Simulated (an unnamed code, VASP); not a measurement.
Ti3H: VASP beside the unnamed code

```
Ti H
1.0
     4.60398    0.00000    0.00000
    -2.30199    3.98716    0.00000
     0.00000    0.00000   22.49699
Ti H
6 2
Direct
  0.66667 0.33333 0.17780
  0.33333 0.66667 0.21958
  0.00000 0.00000 0.26135
  0.66667 0.33333 0.29806
  0.33333 0.66667 0.33046
  0.00000 0.00000 0.37769
  0.27571 0.72429 0.44037
  0.39096 0.60904 0.44037
```

Alike in both runs: task single point; functional PBE; k mesh 6 × 6 × 1; occupations gaussian, width 0.1 eV; no spin polarisation.

```csv
,VASP,unnamed code
version,VASP 6.6.1,unnamed code
potentials or method,"VASP PAW PBE potentials, release 64 (Ti_sv, H)","scalar-relativistic, plane waves, PAW"
plane-wave cutoff (eV),520,420
valence electrons in the cell,74,74
```

|  | VASP | unnamed code | unnamed code less VASP |
| --- | --- | --- | --- |
| gap on the k mesh at the Fermi level (eV) | none | none | - |
| rms of the force components (eV/Å) | 0.517 | 0.516 | -0.0013 |
| work function, face that differs most (eV) | 3.09 | 3.08 | -0.005 |

Atom by atom the forces differ by 0.006 eV/Å (rms over components). A gap of «none» marks a metal or a gap that the smearing closes. The functional is the same, so the differences come from potentials, cutoffs and numerics.

Time and hardware:

- unnamed code: 25 s of wall time on 1 thread of an Arm Neoverse V1, started by `dft run input.yaml --threads 1 --pin off --max-ram 3072MiB --backend cpu --events-out ev --progress --plain --runs-dir out`.

Each run was timed once on a host shared with other jobs, which can slow it. A time includes anything else that the run computed. The unnamed code was a development build.
